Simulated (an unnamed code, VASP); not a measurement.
# SiO2: VASP beside the unnamed code

The input POSCAR:

```
SiO2
1.0
    2.5989675079      0.0000000000      0.0000000000
   -1.2994837539      2.2507718854      0.0000000000
    0.0000000000      0.0000000000     28.1290830376
Si O
1 2
Direct
    0.3333333333      0.6666666667      0.3199535508
    0.6666666667      0.3333333333      0.3579920144
    0.6666666667      0.3333333333      0.2819150873
```

INCAR.step1

```
SYSTEM = SiO2
  ALGO = Normal
  DIPOL = 0.5 0.5 0.320
  EDIFF = 1E-5
  ENCUT = 520
  GGA = PE
  IDIPOL = 3
  ISIF = 2
  ISMEAR = 0
  LASPH = .True.
  LDIPOL = .True.
  LREAL = .False.
  LWAVE = .True.
  NBANDS = 15
  NELM = 80
  PREC = Accurate
  SIGMA = 0.01
```

The input INCAR.step2:

```
SYSTEM = SiO2
  AEXX = 0.25
  ALGO = Normal
  DIPOL = 0.5 0.5 0.320
  EDIFF = 1E-7
  ENCUT = 520
  GGA = PE
  IDIPOL = 3
  ISIF = 2
  ISMEAR = 0
  ISTART = 1
  LASPH = .True.
  LCHARG = .True.
  LDIPOL = .True.
  LELF = .True.
  LHFCALC = .True.
  LREAL = .False.
  LVACPOTAV = .True.
  LVHAR = .True.
  LWAVE = .False.
  NBANDS = 15
  NELM = 80
  PREC = Accurate
  PRECFOCK = Normal
  SIGMA = 0.01
```

The input KPOINTS:

```
k-points
0
Gamma
  9 9 1
  0 0 0
```

Input for the unnamed code:

```yaml
crystal:
  lattice:
    - [2.5989675079, 0.0, 0.0]
    - [-1.2994837539, 2.2507718854, 0.0]
    - [0.0, 0.0, 28.1290830376]
  atoms:
    - { symbol: Si, position: [0.3333333333, 0.6666666667, 0.3199535508] }
    - { symbol: O, position: [0.6666666667, 0.3333333333, 0.3579920144] }
    - { symbol: O, position: [0.6666666667, 0.3333333333, 0.2819150873] }
  periodic: [true, true, false]
kpoints:
  mp_grid: { grid: [9, 9, 1] }
  band_path:
    path: [[0.0, 0.0, 0.0], [0.5, 0.0, 0.0], [0.3333333333, 0.3333333333, 0.0]]
    npoints: 1
hamiltonian:
  xc: pbe0
scf:
  occupations: { method: fixed }
  n_extra_bands: 4
output:
  forces: true
  stress: true
  eigenvalues: true
```

Alike in both runs: task single point; functional PBE0; k mesh 9 × 9 × 1; no spin polarisation.

```csv
,VASP,unnamed code
version,VASP 6.6.1,unnamed code
potentials or method,"VASP PAW PBE potentials, release 64 (Si, O)","plane waves, PAW"
plane-wave cutoff (eV),520,420
occupations,"gaussian, width 0.01 eV",fixed
valence electrons in the cell,16,16
```

|  | VASP | unnamed code | unnamed code less VASP |
| --- | --- | --- | --- |
| gap on the k mesh at the Fermi level (eV) | 6.05 | 6.11 | +0.052 |
| rms of the force components (eV/Å) | 0.116 | 0.133 | +0.0166 |

Atom by atom the forces differ by 0.017 eV/Å (rms over components). The unnamed code's warnings: stress exchange threshold loose, stress scf threshold loose.

Run times:

- unnamed code: 16 s of wall time on 1 NVIDIA H100 GPU, with 2 threads of an AMD EPYC 7R13 (Zen 3).

Each run was timed once on a host shared with other jobs, which can slow it. A run may also have computed things that aren't shown. The unnamed code was a development build.
